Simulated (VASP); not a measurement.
# HgTe (P3_121) in VASP: notebook, part 3 of 3

VASP 6.6.1. The steps go on from the part before.

**5. Single point, r2SCAN**

This run uses another cell than the first one, of 32.76 Å³/atom.

POSCAR

```
HgTe
1.0
    4.6750299528      0.0000000000      0.0000000000
   -2.3375149764      4.0486947026      0.0000000000
    0.0000000000      0.0000000000     10.3860690563
Hg Te
3 3
Direct
    0.3089662148      0.3089662148      0.0000000000
    0.0000000000      0.6910337852      0.6666666667
    0.6910337852      0.0000000000      0.3333333333
    0.4889075504      0.4889075504      0.5000000000
    0.0000000000      0.5110924496      0.1666666667
    0.5110924496      0.0000000000      0.8333333333
```

INCAR.step1

```
PREC = Accurate
ENCUT = 520
ISMEAR = 0
SIGMA = 0.02
LREAL = False
LASPH = True
NELM = 60
NBANDS = 36
GGA = PE
ALGO = Normal
EDIFF = 1E-4
LWAVE = True
LCHARG = False
```

INCAR.step2

```
PREC = Accurate
ENCUT = 520
EDIFF = 1E-6
ISMEAR = 0
SIGMA = 0.02
LREAL = False
LASPH = True
NELM = 60
ALGO = Normal
ISIF = 2
LWAVE = False
LCHARG = False
METAGGA = R2SCAN
LMIXTAU = True
NBANDS = 36
ISTART = 1
```

KPOINTS

```
regular mesh
0
Gamma
  6 6 4
```

Potentials or basis: VASP PAW PBE potentials, release 64 (Hg, Te).

Started as:

```console
> cat potpaw_PBE.64/Hg/POTCAR potpaw_PBE.64/Te/POTCAR > POTCAR
> cp INCAR.step1 INCAR
> mpirun -np 1 vasp_std > vasp.out
> cp INCAR.step2 INCAR
> mpirun -np 1 vasp_std > vasp.out
```

OUTCAR:

```text
PREC = Accurate
   ENCUT = 520
   EDIFF = 1E-6
   ISMEAR = 0
   LREAL = False
   LASPH = True
   NELM = 60
   ISIF = 2
   METAGGA = R2SCAN
   ISTART = 1

 ion  position               nearest neighbor table
   1  0.309  0.309  0.000-   5 2.71   6 2.71   5 3.36   6 3.36   6 3.69   5 3.69
   2  0.000  0.691  0.667-   6 2.71   4 2.71   6 3.36   4 3.36   6 3.69   4 3.69
   3  0.691  0.000  0.333-   5 2.71   4 2.71   5 3.36   4 3.36   5 3.69   4 3.69
   4  0.489  0.489  0.500-   2 2.71   3 2.71   2 3.36   3 3.36   3 3.69   2 3.69
   5  0.000  0.511  0.167-   3 2.71   1 2.71   3 3.36   1 3.36   3 3.69   1 3.69
   6  0.511  0.000  0.833-   2 2.71   1 2.71   2 3.36   1 3.36   2 3.69   1 3.69

  LATTYP: Found a hexagonal cell.
 ALAT       =     4.6750299528
 C/A-ratio  =     2.2216048156

  Lattice vectors:

 A1 = (   4.6750299528,   0.0000000000,   0.0000000000)
 A2 = (  -2.3375149764,   4.0486947026,   0.0000000000)
 A3 = (   0.0000000000,   0.0000000000,  10.3860690563)

Analysis of symmetry for initial positions (statically):
=====================================================================
 Subroutine PRICEL returns:
 Original cell was already a primitive cell.
[... 184 lines left out ...]
 fundamental gap:      0.9363213688
 Fermi energy:         3.0823056925

 k-point     1 :       0.0000    0.0000    0.0000
  band No.  band energies     occupation
      1      -9.2944      2.00000
      2      -8.3870      2.00000
      3      -8.3870      2.00000
      4      -4.5830      2.00000
      5      -4.5830      2.00000
      6      -4.2978      2.00000
[... 925 lines left out ...]
     35       9.2926      0.00000
     36       9.2926      0.00000

------------------------ aborting loop because EDIFF is reached ----------------------------------------

  FORCE on cell =-STRESS in cart. coord.  units (eV):
  Direction    XX          YY          ZZ          XY          YZ          ZX
  --------------------------------------------------------------------------------------
  -------------------------------------------------------------------------------------
  Total        0.1577636      0.1577636      0.1900054      0.0000000      0.0000000     -0.0000000
  in kB        1.2857807      1.2857807      1.5485522      0.0000000      0.0000000     -0.0000000
  external PRESSURE =       1.3733712 kB  Pullay stress =       0.0000000 kB

 VOLUME and BASIS-vectors are now :
 -----------------------------------------------------------------------------
  energy-cutoff  :      520.00
  volume of cell :      196.59
      direct lattice vectors                 reciprocal lattice vectors
     4.675029953  0.000000000  0.000000000     0.213902373  0.123496593  0.000000000
    -2.337514976  4.048694703  0.000000000     0.000000000  0.246993185  0.000000000
     0.000000000  0.000000000 10.386069056     0.000000000  0.000000000  0.096282818

 POSITION                                       TOTAL-FORCE (eV/Angst)
 -----------------------------------------------------------------------------------
      0.72221      1.25091      0.00000         0.003036      0.005259      0.000000
     -1.61530      2.79778      6.92405         0.003036     -0.005259      0.000000
      3.23060      0.00000      3.46202        -0.006072     -0.000000     -0.000000
      1.14283      1.97944      5.19303        -0.018272     -0.031647      0.000000
     -1.19469      2.06926      1.73101        -0.018272      0.031647      0.000000
      2.38937      0.00000      8.65506         0.036543      0.000000     -0.000000
 -----------------------------------------------------------------------------------
    total drift:                               -0.000003     -0.000006      0.000000

  FREE ENERGIE OF THE ION-ELECTRON SYSTEM (eV)
  ---------------------------------------------------
  free  energy   TOTEN  =      -225.2692471978 eV

  energy  without entropy=     -225.2692471978  energy(sigma->0) =     -225.26924720
```

OUTCAR.step1:

```text
PREC = Accurate
   ENCUT = 520
   ISMEAR = 0
   LREAL = False
   LASPH = True
[... 1172 lines left out ...]
      3.23060      0.00000      3.46202        -0.043732     -0.000000      0.000000
      1.14283      1.97944      5.19303        -0.109341     -0.189384      0.000000
     -1.19469      2.06926      1.73101        -0.109341      0.189384      0.000000
      2.38937      0.00000      8.65506         0.218682     -0.000000     -0.000000
 -----------------------------------------------------------------------------------
    total drift:                               -0.000002     -0.000005      0.000000

  FREE ENERGIE OF THE ION-ELECTRON SYSTEM (eV)
  ---------------------------------------------------
  free  energy   TOTEN  =       -10.5674192203 eV

  energy  without entropy=      -10.5674192203  energy(sigma->0) =      -10.56741922
```

Wall time 8.8 min (1 thread of Intel Xeon Platinum 8488C (Sapphire Rapids), shared host); peak memory 0.43 GiB.

Results:

| Quantity | Value |
| --- | --- |
| Free energy | -225.2692 eV |
| Pressure | 0.1 GPa |
| Largest force | 0.037 eV/Å |
| Band gap on the k mesh | 0.94 eV (least direct gap 1.11 eV) |

Forces in eV/Å, atoms in the order of the input:
```
Hg   0.003  0.005  0.000
Hg   0.003 -0.005  0.000
Hg  -0.006  0.000  0.000
Te  -0.018 -0.032  0.000
Te  -0.018  0.032  0.000
Te   0.037  0.000  0.000
```

Caveat: the PAW data sets were made with another functional, which shifts forces and pressure a little; spin-orbit coupling is left out, which moves the levels of the heavy elements. A k mesh can miss the band edges.

**6. Summary**

| task | cell | cutoff (eV) | gap on the mesh (eV) | pressure (GPa) | largest force (eV/Å) |
| --- | --- | --- | --- | --- | --- |
| relaxation of shape and atoms at fixed volume | relaxed from a = 4.779, b = 4.779, c = 10.537 Å, angles 90.0, 90.0, 120.0°, 6 atoms, atomic positions A | 600 | 1.18 | -0.6 | 0.01 |
| relaxation of shape and atoms at fixed volume | relaxed from a = 4.569, b = 4.569, c = 10.221 Å, angles 90.0, 90.0, 120.0°, 6 atoms, atomic positions B | 600 | 0.66 | 1.3 | - |
| single point | a = 4.628, b = 4.628, c = 10.448 Å, angles 90.0, 90.0, 120.0°, 6 atoms, atomic positions C | 520 | 0.94 | 0.7 | 0.13 |
| single point | a = 4.675, b = 4.675, c = 10.386 Å, angles 90.0, 90.0, 120.0°, 6 atoms, atomic positions C | 520 | 0.94 | 0.1 | 0.04 |

Alike in all rows: level r2SCAN; potentials or basis VASP PAW PBE potentials, release 64 (Hg, Te); no spin polarisation; k mesh 6 × 6 × 4; smearing gaussian 0.02 eV.

Caveats: the PAW data sets were made with another functional, which shifts forces and pressure a little; spin-orbit coupling is left out, which moves the levels of the heavy elements.

Total energies depend on the potentials used, so only differences within one code and one set of settings carry meaning.
